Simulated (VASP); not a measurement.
Runs of VASP 6.6.1 on CdS. The structure is that of space group P-6m2 (No. 187), or close to it. The cells are those of the table. 

| cell | gap on the mesh (eV) | pressure (GPa) | largest force (eV/Å) |
| --- | --- | --- | --- |
| a = 4.233, b = 4.233, c = 5.765 Å, angles 90.0, 90.0, 120.0°, 2 atoms | 1.32 | (c) | 0.02 |
| a = 4.358, b = 4.358, c = 5.937 Å, angles 90.0, 90.0, 120.0°, 2 atoms | 1.01 | -3.6 | 0.04 |
| a = 4.317, b = 4.317, c = 5.881 Å, angles 90.0, 90.0, 120.0°, 2 atoms | 1.12 | -3.1 | 0.03 |
| a = 4.189, b = 4.189, c = 5.706 Å, angles 90.0, 90.0, 120.0°, 2 atoms | (b) | -0.9 | 0.01 |
| a = 4.275, b = 4.275, c = 5.823 Å, angles 90.0, 90.0, 120.0°, 2 atoms | 1.23 | (a) | 0.03 |

Alike in all rows: task single point; level LDA; potentials or basis VASP PAW LDA potentials, release 64 (Cd, S); no spin polarisation; k mesh 6 × 6 × 4; cutoff (eV) 500; smearing gaussian 0.01 eV.

Problem. Fill in the values left out.

Solution. (a) -2.5; (b) 1.37; (c) -1.8.

Caveats: the stress differs along the axes, from -5 to -0 GPa (at least some runs); the cell stands under tension (at least some runs).

A k mesh can miss the band edges, and the runs leave out spin-orbit coupling on Cd.

Run times: 5 timed runs behind this (LDA single point; inputs of 2 atoms) took 25 to 69 s of wall time each (median 38 s), on one MPI rank of AMD EPYC 7R13 (Zen 3). Launch command: `mpirun -np 1 vasp_std > vasp.out`. The hosts were shared with other jobs.
